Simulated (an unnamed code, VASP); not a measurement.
## One calculation of Na6Hf, two programs

Contents of INCAR:

```
ALGO = Normal ; EDIFF = 1E-7
EDIFFG = -0.04 ; ENCUT = 600
GGA = PE ; IBRION = 2
ISIF = 3 ; ISMEAR = 0
LASPH = True ; LCHARG = False
LREAL = False ; LWAVE = False
NELM = 60 ; NSW = 90
PREC = Accurate ; SIGMA = 0.1
```

File KPOINTS:

```
k-points
0
Gamma
  4 4 4
```

The input POSCAR:

```
Na6Hf
1.0
    0.0000000000      4.2096819000      4.2096819000
    4.2096819000      0.0000000000      4.2096819000
    4.2096819000      4.2096819000      0.0000000000
Na Hf
6 1
Direct
    0.5000000000      0.5000000000      0.0000000000
    0.5000000000      0.0000000000      0.5000000000
    0.0000000000      0.0000000000      0.5000000000
    0.0000000000      0.5000000000      0.0000000000
    0.0000000000      0.5000000000      0.5000000000
    0.5000000000      0.0000000000      0.0000000000
    0.0000000000      0.0000000000      0.0000000000
```

Input for the unnamed code:

```yaml
crystal:
  lattice:
    - [0.0, 4.2096819, 4.2096819]
    - [4.2096819, 0.0, 4.2096819]
    - [4.2096819, 4.2096819, 0.0]
  atoms:
    - { symbol: Na, position: [0.5, 0.5, 0.0] }
    - { symbol: Na, position: [0.5, 0.0, 0.5] }
    - { symbol: Na, position: [0.0, 0.0, 0.5] }
    - { symbol: Na, position: [0.0, 0.5, 0.0] }
    - { symbol: Na, position: [0.0, 0.5, 0.5] }
    - { symbol: Na, position: [0.5, 0.0, 0.0] }
    - { symbol: Hf, position: [0.0, 0.0, 0.0] }
basis:
  ecutwfc: 420
kpoints:
  mp_grid: { grid: [4, 4, 4] }
hamiltonian:
  xc: pbe
scf:
  occupations: { method: gaussian, width: 0.1 }
  lower_state_search: "off"
output:
  forces: true
  stress: true
  eigenvalues: true
relax:
  adjacent_minimum: "off"
  f_tol: 0.04
  max_steps: 70
  cell: { stress_tol: 0.4 }
```

Change from the starting cell: species swapped into the Zn6Mo type (Fm-3m, No. 225).

Alike in both runs: task relaxation of cell and atoms; functional PBE; k mesh 4 × 4 × 4; occupations gaussian, width 0.1 eV; no spin polarisation.

|  | VASP | unnamed code |
| --- | --- | --- |
| version | VASP 6.6.1 | unnamed code |
| potentials or method | VASP PAW PBE potentials, release 64 (Na_pv, Hf_pv), cutoff 600 eV | scalar-relativistic, plane waves, PAW |
| valence electrons in the cell | 52 | 80 |

|  | VASP | unnamed code | unnamed code less VASP |
| --- | --- | --- | --- |
| gap on the k mesh at the Fermi level, each at its own relaxed structure (eV) | none | none | - |
| relaxed volume (Å³/atom) | 35.66 | 35.98 | +0.318 |
| relaxed cell length with the largest relative difference (Å) | 7.068 | 7.089 | +0.0209 |

A gap of «none» marks a metal or a gap that the smearing closes. VASP's potentials hold 52 valence electrons a cell and the unnamed code's 80, so a difference there can come from the potentials and not from the codes.

Spin-orbit coupling is off throughout. Noted on VASP's run: the volume moved by over 15 %.

How long it took:

- unnamed code: 41 s of wall time on 1 thread of an Arm Neoverse V1, started by `dft run input.yaml --threads 1 --pin off --max-ram 2048MiB --backend cpu --events-out ev --progress --plain --runs-dir out`.

Each time is that of a single run on a shared host, so it is rough. The unnamed code's time covers its whole relaxation, of 9 steps. The unnamed code was a development build.
